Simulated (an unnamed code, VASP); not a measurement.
YN in VASP and in the unnamed code

File INCAR:

```
PREC = Accurate
ENCUT = 520
EDIFF = 1E-8
ISMEAR = -1
SIGMA = 0.08
LREAL = False
LASPH = True
NELM = 120
ALGO = Normal
ISIF = 2
LWAVE = False
LCHARG = False
GGA = PE
LEFG = True
NBANDS = 15
GGA_COMPAT = False
```

KPOINTS

```
Automatic mesh
0
Gamma
  12 12 12
```

POSCAR

```
YN
1.0
    0.0000000000      2.6126643008      2.6126643008
    2.6126643008      0.0000000000      2.6126643008
    2.6126643008      2.6126643008      0.0000000000
Y N
1 1
Direct
    0.0000000000      0.0000000000      0.0000000000
    0.2500000000      0.2500000000      0.2500000000
```

Input for the unnamed code:

```yaml
crystal:
  lattice:
    - [0.0, 2.6126643008, 2.6126643008]
    - [2.6126643008, 0.0, 2.6126643008]
    - [2.6126643008, 2.6126643008, 0.0]
  atoms:
    - { symbol: "Y", position: [0.0, 0.0, 0.0] }
    - { symbol: "N", position: [0.25, 0.25, 0.25] }
kpoints:
  mp_grid: { grid: [12, 12, 12] }
scf:
  occupations: { method: fermi_dirac, width: 0.08 }
hamiltonian:
  xc: pbe
  pseudopotentials: { kind: paw }
output:
  forces: true
  stress: true
  eigenvalues: true
  efg: { contact_densities: true }
```

Change from the starting cell: volume scaled by 0.97, PAW files.

Alike in both runs: task electric field gradients; functional PBE; k mesh 12 × 12 × 12; occupations fermi-dirac, width 0.08 eV; no spin polarisation.

|  | VASP | unnamed code |
| --- | --- | --- |
| version | VASP 6.6.1 | unnamed code |
| potentials or method | VASP PAW PBE potentials, release 64 (Y_sv, N) | PAW with the unnamed code's default frozen-core files, scalar-relativistic |
| plane-wave cutoff (eV) | 520 | 420 |
| valence electrons in the cell | 16 | 16 |

The unnamed code gave:

```
pressure (GPa) : 3.6
```

**Question.** Which values does VASP return?

**Answer.** Pressure (GPa): 3.5.

With one functional, cell and mesh, what is left measures potentials, basis and numerics.
